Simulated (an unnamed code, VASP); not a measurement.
**One calculation of Si, two programs**

```
Si
1.0
     3.53557    0.00000    0.00000
    -1.76778    3.52282    0.00000
     0.00000    0.00000    6.28869
Si
4
Direct
  0.33333 0.66667 0.06304
  0.66667 0.33333 0.56304
  0.33333 0.66667 0.43696
  0.66667 0.33333 0.93696
```

Change from the starting cell: engineering shear strain xy +0.0000, strain +e along x and -e along y -0.0700.

Alike in both runs: task single point; functional LDA; k mesh 12 × 12 × 6; occupations gaussian, width 0.03 eV; no spin polarisation.

```csv
,VASP,unnamed code
version,VASP 6.6.1,unnamed code
potentials or method,"VASP PAW LDA potentials, release 64 (Si), cutoff 520 eV","scalar-relativistic, plane waves, PAW"
valence electrons in the cell,16,16
```

```tsv
	VASP	unnamed code	unnamed code less VASP
gap on the k mesh at the Fermi level (eV)	none	none	-
pressure (GPa)	1.5	1.4	-0.06
traceless stress, the component that is largest in VASP (GPa)	12.61	12.55	-0.059
rms of the force components (eV/Å)	0.576	0.574	-0.0025
```

LDA's correlation is that of Perdew and Zunger in VASP and of Perdew and Wang (1992) in the unnamed code. Atom by atom the forces differ by 0.002 eV/Å (rms over components). A gap of «none» marks a metal or a gap that the smearing closes.

Cost of the runs:

|  | VASP | unnamed code |
| --- | --- | --- |
| wall time | not given | 8.1 s |
| run on | 1 core | 2 threads |
| processor | Intel Xeon Platinum 8488C (Sapphire Rapids) | Arm Neoverse N1 |
| launch command | `mpirun -np 1 vasp_std > vasp.out` | `dft run input.yaml --threads 2 --pin off --max-ram 4096MiB --backend cpu --events-out ev --progress --plain --runs-dir out` |

Each time is that of a single run on a shared host, so it is rough. A run may also have computed things that aren't shown. The unnamed code was a development build.
